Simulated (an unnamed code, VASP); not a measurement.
GaP: VASP beside the unnamed code

Contents of POSCAR:

```
GaP
1.0
    0.0210262430      2.7195499736      2.6985237307
    2.7195499736      0.0210262430      2.6985237307
    2.7405762166      2.7405762166      0.0000000000
Ga P
1 1
Direct
    0.0010928089      0.0010928089     -0.0010928089
    0.2489071911      0.2489071911      0.2510928089
```

INCAR.step1

```
SYSTEM = GaP
ALGO     = Normal         ! electronic algorithm
EDIFF    = 1E-5           ! SCF threshold, eV
ENCUT    = 550            ! plane-wave cutoff, eV
GGA      = PE             ! functional
GGA_COMPAT= .FALSE.      
ISMEAR   = 0              ! smearing method
LASPH    = .TRUE.         ! aspherical terms in the spheres
LCHARG   = .FALSE.        ! write CHGCAR
LREAL    = .FALSE.        ! projectors in reciprocal space
LWAVE    = .TRUE.         ! write WAVECAR
NBANDS   = 16             ! bands
NELM     = 120            ! most SCF steps
PREC     = Accurate       ! precision mode
SIGMA    = 0.01           ! smearing width, eV
```

File INCAR.step2:

```
SYSTEM = GaP
ALGO     = Normal         ! electronic algorithm
EDIFF    = 1E-6           ! SCF threshold, eV
ENCUT    = 550            ! plane-wave cutoff, eV
GGA_COMPAT= .FALSE.      
ISIF     = 2              ! what is computed and relaxed
ISMEAR   = 0              ! smearing method
ISTART   = 1            
LASPH    = .TRUE.         ! aspherical terms in the spheres
LCHARG   = .FALSE.        ! write CHGCAR
LMIXTAU  = .TRUE.       
LREAL    = .FALSE.        ! projectors in reciprocal space
LWAVE    = .FALSE.        ! write WAVECAR
METAGGA  = R2SCAN         ! meta-GGA
NBANDS   = 16             ! bands
NELM     = 120            ! most SCF steps
PREC     = Accurate       ! precision mode
SIGMA    = 0.01           ! smearing width, eV
```

Contents of KPOINTS:

```
k-points
0
G
  8 8 8
  0 0 0
```

Input for the unnamed code:

```yaml
crystal:
  lattice:
    - [0.021026243, 2.7195499736, 2.6985237307]
    - [2.7195499736, 0.021026243, 2.6985237307]
    - [2.7405762166, 2.7405762166, 0.0]
  atoms:
    - { symbol: Ga, position: [0.0010928089, 0.0010928089, -0.0010928089] }
    - { symbol: P, position: [0.2489071911, 0.2489071911, 0.2510928089] }
basis:
  ecutwfc: 500
kpoints:
  mp_grid: { grid: [8, 8, 8] }
  band_path:
    path:
      - [0.0, 0.0, 0.0]
      - [0.0, 0.0, 0.0]
      - [0.4355921506, 0.4355921506, 0.0]
      - [0.0, 0.4275193225, 0.4275193225]
      - [0.5, 0.5, 0.5]
      - [0.0, 0.5, 0.0]
      - [-0.0036442874, 0.0036442874, 0.0]
      - [0.0036442874, -0.0036442874, 0.0]
      - [-0.0036442874, 0.0036442874, 0.0]
      - [0.0036442874, -0.0036442874, 0.0]
    npoints: 1
hamiltonian:
  xc: r2scan
  pseudopotentials: { kind: paw, paw: { folder: soft_1 } }
scf:
  occupations: { method: fixed }
  n_extra_bands: 5
output:
  forces: true
  stress: true
  eigenvalues: true
```

Alike in both runs: task single point; functional r2SCAN; k mesh 8 × 8 × 8; no spin polarisation.

|  | VASP | unnamed code |
| --- | --- | --- |
| version | VASP 6.6.1 | unnamed code |
| potentials or method | VASP PAW PBE potentials, release 64 (Ga_d, P) | scalar-relativistic, plane waves, PAW |
| plane-wave cutoff (eV) | 550 | 500 |
| occupations | gaussian, width 0.01 eV | fixed |
| valence electrons in the cell | 18 | 18 |

The unnamed code gave:

```
gap on the k mesh at the Fermi level (eV)                     : 1.72
least direct gap on the mesh (eV)                             : 2.43
pressure (GPa)                                                : 1.3
traceless stress, the component that is largest in VASP (GPa) : -1.14
```

Q: Which values does VASP return?

A: gap on the k mesh at the Fermi level (eV): 1.73; least direct gap on the mesh (eV): 2.41; pressure (GPa): 1.3; traceless stress, the component that is largest in VASP (GPa): -1.16.

VASP's potentials were made for PBE, not for r2SCAN.

How long it took:

- unnamed code: 4.2 s of wall time on 4 threads of an Intel Xeon Platinum 8375C (Ice Lake), started by `dft run input.yaml --threads 4 --pin off --max-ram 10240MiB --backend cpu --events-out ev --progress --plain --runs-dir out`.

Each time is that of a single run on a shared host, so it is rough. A time includes anything else that the run computed. The unnamed code was a development build. These times show the scale of the cost.
